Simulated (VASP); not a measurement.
# InP in VASP: notebook, part 2 of 3

VASP 6.6.1. The steps go on from the part before.

## (3) Single point, LDA

File INCAR:

```
SYSTEM = InP
  PREC = Accurate
  ENCUT = 400
  EDIFF = 1E-6
  ISMEAR = 0
  SIGMA = 0.02
  LREAL = .FALSE.
  LASPH = .TRUE.
  NELM = 120
  ALGO = Normal
  ISIF = 2
  LWAVE = .FALSE.
  LCHARG = .FALSE.
  LDIPOL = .TRUE.
  IDIPOL = 3
  DIPOL = 0.5 0.5 0.500
  NBANDS = 16
  GGA_COMPAT = .FALSE.
  NELMDL = -8
```

File KPOINTS:

```
Automatic mesh
0
G
  9 9 1
  0 0 0
```

File POSCAR:

```
InP
1.0
    4.2780000000      0.0000000000      0.0000000000
   -2.1390000000      3.7048566774      0.0000000000
    0.0000000000      0.0000000000     28.0000000000
In P
1 1
Direct
    0.3333333333      0.6666666667      0.5076607143
    0.6666666667      0.3333333333      0.4923392857
```

Potentials or basis: VASP PAW LDA potentials, release 64 (In_d, P).

Command:

```bash
$ cat potpaw_LDA.64/In_d/POTCAR potpaw_LDA.64/P/POTCAR > POTCAR
$ mpirun -np 1 vasp_std > vasp.out
```

OUTCAR:

```text
SYSTEM = InP
   PREC = Accurate
   ENCUT = 400
   EDIFF = 1E-6
   ISMEAR = 0
   LREAL = .FALSE.
   LASPH = .TRUE.
   NELM = 120
   ISIF = 2
   NELMDL = -8

 ion  position               nearest neighbor table
   1  0.333  0.667  0.508-   2 2.51   2 2.51   2 2.51
   2  0.667  0.333  0.492-   1 2.51   1 2.51   1 2.51

  LATTYP: Found a hexagonal cell.
 ALAT       =     4.2780000000
 C/A-ratio  =     6.5451145395

  Lattice vectors:

 A1 = (   4.2780000000,   0.0000000000,   0.0000000000)
 A2 = (  -2.1390000000,   3.7048566774,   0.0000000000)
 A3 = (   0.0000000000,   0.0000000000,  28.0000000000)

Analysis of symmetry for initial positions (statically):
=====================================================================
 Subroutine PRICEL returns:
 Original cell was already a primitive cell.

 Routine SETGRP: Setting up the symmetry group for a
 hexagonal supercell.

 Subroutine GETGRP returns: Found  6 space group operations
 (whereof  6 operations were pure point group operations)
 out of a pool of 24 trial point group operations.

The static configuration has the point symmetry C_3v.

Analysis of symmetry for dynamics (positions and initial velocities):
=====================================================================
 Subroutine PRICEL returns:
 Original cell was already a primitive cell.

 Routine SETGRP: Setting up the symmetry group for a
 hexagonal supercell.

 Subroutine GETGRP returns: Found  6 space group operations
 (whereof  6 operations were pure point group operations)
 out of a pool of 24 trial point group operations.

The dynamic configuration has the point symmetry C_3v.

 Subroutine INISYM returns: Found  6 space group operations
 (whereof  6 operations are pure point group operations),
 and found     1 'primitive' translations

----------------------------------------------------------------------------------------

                                     Primitive cell

  volume of cell :     443.7826

  direct lattice vectors                    reciprocal lattice vectors
     4.278000000  0.000000000  0.000000000     0.233754091  0.134957987  0.000000000
    -2.139000000  3.704856677  0.000000000     0.000000000  0.269915974  0.000000000
     0.000000000  0.000000000 28.000000000     0.000000000  0.000000000  0.035714286

  length of vectors
     4.278000000  4.278000000 28.000000000     0.269915974  0.269915974  0.035714286

  position of ions in fractional coordinates (direct lattice)
     0.333333333  0.666666667  0.507660714
     0.666666667  0.333333333  0.492339286

  ion indices of the primitive-cell ions
   primitive index   ion index
                 1           1
                 2           2

----------------------------------------------------------------------------------------

 KPOINTS: Automatic mesh

Automatic generation of k-mesh.
 Grid dimensions read from file:
 generate k-points for:    9    9    1

 Generating k-lattice:

[... 20 lines left out ...]
  0.222222  0.000000  0.000000      6.000000
  0.333333  0.000000  0.000000      6.000000
  0.444444  0.000000  0.000000      6.000000
  0.111111  0.111111  0.000000      6.000000
  0.222222  0.111111  0.000000     12.000000
  0.333333  0.111111  0.000000     12.000000
  0.444444  0.111111  0.000000      6.000000
  0.222222  0.222222  0.000000      6.000000
  0.333333  0.222222  0.000000     12.000000
  0.333333  0.333333  0.000000      2.000000
   k-points           NKPTS =     12   k-points in BZ     NKDIM =     12   number of bands    NBANDS=     16
   number of dos      NEDOS =    301   number of ions     NIONS =      2
   total plane-waves  NPLWV = 150528
   dimension x,y,z NGX =    28 NGY =   28 NGZ =  192
   dimension x,y,z NGXF=    56 NGYF=   56 NGZF=  384
   ions per type =               1   1
   NGX,Y,Z   is equivalent  to a cutoff of  10.88, 10.88, 11.40 a.u.
   NGXF,Y,Z  is equivalent  to a cutoff of  21.76, 21.76, 22.80 a.u.
 SYSTEM =  InP
   PREC   = accura    normal or accurate (medium, high low for compatibility)
   ISTART =      0    job   : 0-new  1-cont  2-samecut
   ICHARG =      2    charge: 1-file 2-atom 10-const
   ISPIN  =      1    spin polarized calculation?
   LNONCOLLINEAR =      F non collinear calculations
   LSORBIT =      F    spin-orbit coupling
   LASPH  =      T    aspherical Exc in radial PAW
   ENCUT  =  400.0 eV  29.40 Ry    5.42 a.u.   6.98  6.98 45.66*2*pi/ulx,y,z
   NELM   =    120;   NELMIN=  2; NELMDL= -8     # of ELM steps
   EDIFF  = 0.1E-05   stopping-criterion for ELM
   LREAL  =      F    real-space projection
   EDIFFG = 0.1E-04   stopping-criterion for IOM
   NSW    =      0    number of steps for IOM
   IBRION =     -1    ionic relax: 0-MD 1-quasi-New 2-CG
   NFREE  =      0    steps in history (QN), initial steepest desc. (CG)
   ISIF   =      2    stress and relaxation
   ISYM   =      2    0-nonsym 1-usesym 2-fastsym
   POTIM  = 0.5000    time-step for ionic-motion
   TEBEG  =    0.0;   TEEND  =   0.0 temperature during run
   PSTRESS=    0.0 pullay stress
   NELECT =      18.0000    total number of electrons
   NUPDOWN=      -1.0000    fix difference up-down
   EMIN   =  10.00;   EMAX   =-10.00  energy-range for DOS
   EFERMI =   0.00;   METHOD = LEGACY
   ISMEAR =     0;   SIGMA  =   0.02  broadening in eV -4-tet -1-fermi 0-gaus
   EFERMI_NEDOS =   21; number of points for ismear=-14 and -15
   IALGO  =     38    algorithm
   IMIX   =      4    mixing-type and parameters
     AMIX     =   0.40;   BMIX     =  1.00
     AMIX_MAG =   1.60;   BMIX_MAG =  1.00
  volume/ion in A,a.u.               =     221.89      1497.40
  Fermi-wavevector in a.u.,A,eV,Ry     =   0.562482  1.062938  4.304699  0.316386
  Thomas-Fermi vector in A             =   1.599221
   LORBIT       =      0    0 simple, 1 ext, 2 COOP (PROOUT), +10 PAW based schemes
   GGA     = CA    functional components
   LHFCALC =     F    Hartree Fock is set to
   AEXX    =    0.0000 exact exchange contribution
   IVDW    =     0    specifies the selected vdW correction
   LEPSILON=     F    determine dielectric tensor
   LRPA    =     F    only Hartree local field effects (RPA)
 non-spin polarized calculation
 Gauss-broadening in eV      SIGMA  =   0.02
  energy-cutoff  :      400.00
  volume of cell :      443.78
 maximum number of plane-waves:      8109
 NGX is ok and might be reduce to    28
   NGX = 13   NGY = 13   NGZ = 91

 dipolmoment           0.000000      0.000000      0.000002 electrons x Angstroem

 number of electron      17.9999985 magnetization

 dipolmoment           0.000000      0.000000     -0.066878 electrons x Angstroem

 Free energy of the ion-electron system (eV)
  ---------------------------------------------------
  ext. energy  EPLUGINS =         0.00000000
  ---------------------------------------------------
  free energy    TOTEN  =        -8.46416852 eV

  energy without entropy =       -8.46416852  energy(sigma->0) =       -8.46416852

 E-fermi :  -4.1147     XC(G=0):  -1.5858

 val. band max:       -4.2375849883   @ k =   0.3333   0.3333   0.0000
 cond. band min:      -3.7092692380   @ k =   0.0000   0.0000   0.0000
 fundamental gap:      0.5283157504
 Fermi energy:        -4.1147023094

 k-point     1 :       0.0000    0.0000    0.0000
  band No.  band energies     occupation
      1     -18.4105      2.00000
      2     -18.2859      2.00000
      3     -18.2859      2.00000
      4     -18.1955      2.00000
      5     -18.1955      2.00000
      6     -14.2906      2.00000
[... 205 lines left out ...]
      3     -18.2509      2.00000
      4     -18.2074      2.00000
      5     -18.1826      2.00000
      6     -12.8487      2.00000
[... 8 lines left out ...]
     15       3.2747      0.00000
     16       3.6294      0.00000

------------------------ aborting loop because EDIFF is reached ----------------------------------------

 vacuum level on the upper side and lower side of the slab       (xc-potential included)        -0.381         0.367

  FORCE on cell =-STRESS in cart. coord.  units (eV):
  Direction    XX          YY          ZZ          XY          YZ          ZX
  --------------------------------------------------------------------------------------
  -------------------------------------------------------------------------------------
  Total       -2.3468419     -2.3468419     -0.0623696     -0.0000000     -0.0000000      0.0000000
  in kB       -8.4727462     -8.4727462     -0.2251716     -0.0000000     -0.0000000      0.0000000
  external PRESSURE =      -5.7235547 kB  Pullay stress =       0.0000000 kB

 VOLUME and BASIS-vectors are now :
 -----------------------------------------------------------------------------
  energy-cutoff  :      400.00
  volume of cell :      443.78
      direct lattice vectors                 reciprocal lattice vectors
     4.278000000  0.000000000  0.000000000     0.233754091  0.134957987  0.000000000
    -2.139000000  3.704856677  0.000000000     0.000000000  0.269915974  0.000000000
     0.000000000  0.000000000 28.000000000     0.000000000  0.000000000  0.035714286

 POSITION                                       TOTAL-FORCE (eV/Angst)
 -----------------------------------------------------------------------------------
     -0.00000      2.46990     14.21450         0.000000      0.000000     -0.107106
      2.13900      1.23495     13.78550        -0.000000     -0.000000      0.107106
 -----------------------------------------------------------------------------------
    total drift:                                0.000001     -0.000001     -0.000519

  FREE ENERGIE OF THE ION-ELECTRON SYSTEM (eV)
  ---------------------------------------------------
  free  energy   TOTEN  =        -8.4641685156 eV

  energy  without entropy=       -8.4641685156  energy(sigma->0) =       -8.46416852

 vacuum level on the upper side and lower side of the slab         0.762         1.526
```

OSZICAR:

```text
N       E                     dE             d eps       ncg     rms          rms(c)
DAV:   1     0.917951966376E+02    0.91795E+02   -0.58053E+03   472   0.617E+02
DAV:   2    -0.164221030064E+00   -0.91959E+02   -0.89830E+02   448   0.194E+02
DAV:   3    -0.882346096622E+01   -0.86592E+01   -0.86023E+01   512   0.621E+01
[... 19 lines left out ...]
DAV:  23    -0.846416086659E+01   -0.14232E-04   -0.66913E-07   352   0.186E-03    0.106E-03
DAV:  24    -0.846416394316E+01   -0.30766E-05   -0.50113E-08   416   0.759E-04    0.118E-03
DAV:  25    -0.846416696178E+01   -0.30186E-05   -0.62094E-08   344   0.817E-04    0.843E-04
DAV:  26    -0.846416812711E+01   -0.11653E-05   -0.20072E-08   368   0.531E-04    0.399E-04
DAV:  27    -0.846416851561E+01   -0.38850E-06   -0.24732E-09   368   0.305E-04
   1 F= -.84641685E+01 E0= -.84641685E+01  d E =-.112258E-19
```

Run time: 89 s. Hardware: 1 thread of AMD EPYC 7R43 (Zen 3), shared host; peak memory 0.28 GiB.

Results:

| Property | Result |
| --- | --- |
| Free energy | -8.4642 eV |
| Largest force | 0.107 eV/Å |
| Band gap on the k mesh | 0.53 eV, indirect (least direct gap 0.92 eV) |

Forces in eV/Å, atoms in the order of the input:
```
In   0.000  0.000 -0.107
P    0.000  0.000  0.107
```

Levels at points of the mesh, in eV from the valence-band top:
```csv
k point,band 7,band 8,band 9,band 10,band 11,band 12
"(0.00, 0.00, 0.00)",-1.91,-0.39,-0.39,0.53,3.68,4.66
```

Caveat: spin-orbit coupling is left out, which moves the levels of the heavy elements.

## (4) Single point, LDA

File INCAR:

```
SYSTEM = InP
PREC = Accurate
ENCUT = 400
EDIFF = 1E-6
ISMEAR = 0
SIGMA = 0.02
LREAL = .False.
LASPH = .True.
NELM = 120
ALGO = Normal
ISIF = 2
LWAVE = .False.
LCHARG = .False.
LDIPOL = .True.
IDIPOL = 3
DIPOL = 0.5 0.5 0.500
NBANDS = 16
GGA_COMPAT = .False.
NELMDL = -8
```

File KPOINTS:

```
regular mesh
0
Gamma
  9 9 1
  0 0 0
```

File POSCAR:

```
InP
1.0
    4.2780000000      0.0000000000      0.0000000000
   -2.1390000000      3.7048566774      0.0000000000
    0.0000000000      0.0000000000     28.0000000000
In P
1 1
Direct
    0.3333333333      0.6666666667      0.5127500000
    0.6666666667      0.3333333333      0.4872500000
```

Command:

```bash
$ cat potpaw_LDA.64/In_d/POTCAR potpaw_LDA.64/P/POTCAR > POTCAR
$ mpirun -np 1 vasp_std > vasp.out
```

It took 87 s on 1 thread of AMD EPYC 7R43 (Zen 3), shared host; peak memory 0.27 GiB.

It converged, with:

```
Free energy            : -8.3482 eV
Largest force          : 0.789 eV/Å
Band gap on the k mesh : 1.07 eV, direct
```

Forces on the atoms (eV/Å):
```
In   0.000  0.000 -0.789
P    0.000  0.000  0.789
```

Levels at points of the mesh, in eV from the valence-band top:
```csv
k point,band 7,band 8,band 9,band 10,band 11,band 12
"(0.00, 0.00, 0.00)",-2.23,0.00,0.00,1.07,3.14,4.86
```

Caveat: spin-orbit coupling is left out, which moves the levels of the heavy elements.

## (5) Single point, LDA

INCAR is that of step 4.

File KPOINTS:

```
Automatic mesh
0
Gamma
  9 9 1
  0 0 0
```

File POSCAR:

```
InP
1.0
    4.2780000000      0.0000000000      0.0000000000
   -2.1390000000      3.7048566774      0.0000000000
    0.0000000000      0.0000000000     28.0000000000
In P
1 1
Direct
    0.3333333333      0.6666666667      0.5178571429
    0.6666666667      0.3333333333      0.4821428571
```

Potentials or basis: VASP PAW LDA potentials, release 64 (In_d, P).

Command:

```bash
$ cat potpaw_LDA.64/In_d/POTCAR potpaw_LDA.64/P/POTCAR > POTCAR
$ mpirun -np 1 vasp_std > vasp.out
```

OUTCAR:

```text
SYSTEM = InP
   PREC = Accurate
   ENCUT = 400
   EDIFF = 1E-6
   ISMEAR = 0
   LREAL = .False.
   LASPH = .True.
   NELM = 120
   ISIF = 2
   NELMDL = -8

 ion  position               nearest neighbor table
   1  0.333  0.667  0.518-   2 2.66   2 2.66   2 2.66
   2  0.667  0.333  0.482-   1 2.66   1 2.66   1 2.66

  LATTYP: Found a hexagonal cell.
 ALAT       =     4.2780000000
 C/A-ratio  =     6.5451145395

  Lattice vectors:

 A1 = (   4.2780000000,   0.0000000000,   0.0000000000)
 A2 = (  -2.1390000000,   3.7048566774,   0.0000000000)
 A3 = (   0.0000000000,   0.0000000000,  28.0000000000)

Analysis of symmetry for initial positions (statically):
=====================================================================
 Subroutine PRICEL returns:
 Original cell was already a primitive cell.

 Routine SETGRP: Setting up the symmetry group for a
 hexagonal supercell.

 Subroutine GETGRP returns: Found  6 space group operations
 (whereof  6 operations were pure point group operations)
 out of a pool of 24 trial point group operations.

[... 157 lines left out ...]
 cond. band min:      -2.8854310180   @ k =   0.3333   0.3333   0.0000
 fundamental gap:      0.8817415877
 Fermi energy:        -3.6669868858

 k-point     1 :       0.0000    0.0000    0.0000
  band No.  band energies     occupation
      1     -17.7990      2.00000
      2     -17.7348      2.00000
      3     -17.7348      2.00000
      4     -17.6259      2.00000
      5     -17.6259      2.00000
      6     -13.5451      2.00000
[... 205 lines left out ...]
      3     -17.7441      2.00000
      4     -17.6282      2.00000
      5     -17.5932      2.00000
      6     -12.2455      2.00000
[... 8 lines left out ...]
     15       3.3196      0.00000
     16       3.7831      0.00000

------------------------ aborting loop because EDIFF is reached ----------------------------------------

 vacuum level on the upper side and lower side of the slab       (xc-potential included)        -0.774         0.761

  FORCE on cell =-STRESS in cart. coord.  units (eV):
  Direction    XX          YY          ZZ          XY          YZ          ZX
  --------------------------------------------------------------------------------------
  -------------------------------------------------------------------------------------
  Total       -3.2310228     -3.2310228     -1.8179132     -0.0000000      0.0000000      0.0000000
  in kB      -11.6648830    -11.6648830     -6.5631676     -0.0000000      0.0000000      0.0000000
  external PRESSURE =      -9.9643112 kB  Pullay stress =       0.0000000 kB

 VOLUME and BASIS-vectors are now :
 -----------------------------------------------------------------------------
  energy-cutoff  :      400.00
  volume of cell :      443.78
      direct lattice vectors                 reciprocal lattice vectors
     4.278000000  0.000000000  0.000000000     0.233754091  0.134957987  0.000000000
    -2.139000000  3.704856677  0.000000000     0.000000000  0.269915974  0.000000000
     0.000000000  0.000000000 28.000000000     0.000000000  0.000000000  0.035714286

 POSITION                                       TOTAL-FORCE (eV/Angst)
 -----------------------------------------------------------------------------------
     -0.00000      2.46990     14.50000         0.000000     -0.000000     -1.804773
      2.13900      1.23495     13.50000        -0.000000      0.000000      1.804773
 -----------------------------------------------------------------------------------
    total drift:                                0.000001     -0.000000     -0.000974

  FREE ENERGIE OF THE ION-ELECTRON SYSTEM (eV)
  ---------------------------------------------------
  free  energy   TOTEN  =        -7.9811529711 eV

  energy  without entropy=       -7.9811529711  energy(sigma->0) =       -7.98115297

 vacuum level on the upper side and lower side of the slab         0.308         1.877
```

OSZICAR:

```text
N       E                     dE             d eps       ncg     rms          rms(c)
DAV:   1     0.958786914925E+02    0.95879E+02   -0.56945E+03   456   0.617E+02
DAV:   2     0.925329151864E+00   -0.94953E+02   -0.92767E+02   464   0.193E+02
DAV:   3    -0.836818822791E+01   -0.92935E+01   -0.92057E+01   544   0.649E+01
[... 18 lines left out ...]
DAV:  22    -0.798113219276E+01   -0.20400E-04   -0.70152E-07   416   0.284E-03    0.451E-04
DAV:  23    -0.798114652226E+01   -0.14329E-04   -0.68406E-07   392   0.199E-03    0.582E-04
DAV:  24    -0.798115117419E+01   -0.46519E-05   -0.91063E-08   368   0.993E-04    0.205E-04
DAV:  25    -0.798115266066E+01   -0.14865E-05   -0.23314E-08   352   0.102E-03    0.216E-04
DAV:  26    -0.798115297108E+01   -0.31042E-06   -0.14488E-09   416   0.283E-04
   1 F= -.79811530E+01 E0= -.79811530E+01  d E =-.352562E-14
```

stdout:

```text
POSCAR found type information on POSCAR InP
 POSCAR found :  2 types and       2 ions
 scaLAPACK will be used
 LDA part: xc-table for (Slater(with rela. corr.)+CA(PZ))
 , standard interpolation
 POSCAR, INCAR and KPOINTS ok, starting setup
 FFT: planning ... GRIDC
 FFT: planning ... GRID_SOFT
 FFT: planning ... GRID
 WAVECAR not read
 entering main loop
```

Wall time 82 s (1 thread of AMD EPYC 7R43 (Zen 3), shared host); peak memory 0.28 GiB.

Results:

| Item | Value |
| --- | --- |
| Free energy | -7.9812 eV |
| Largest force | 1.805 eV/Å |
| Band gap on the k mesh | 0.88 eV, indirect (least direct gap 1.00 eV) |

Forces on the atoms (eV/Å):
```
In   0.000  0.000 -1.805
P    0.000  0.000  1.805
```

Levels at points of the mesh, in eV from the valence-band top:
```
           k point  band 5  band 6  band 7  band 8  band 9  band 10  band 11  band 12  band 13  band 14
(0.00, 0.00, 0.00)  -13.86   -9.78   -3.07    0.00    0.00     1.00     2.33     4.15     4.62     4.79
```

Caveat: spin-orbit coupling is left out, which moves the levels of the heavy elements.

(Part 2 of 3 ends here.)
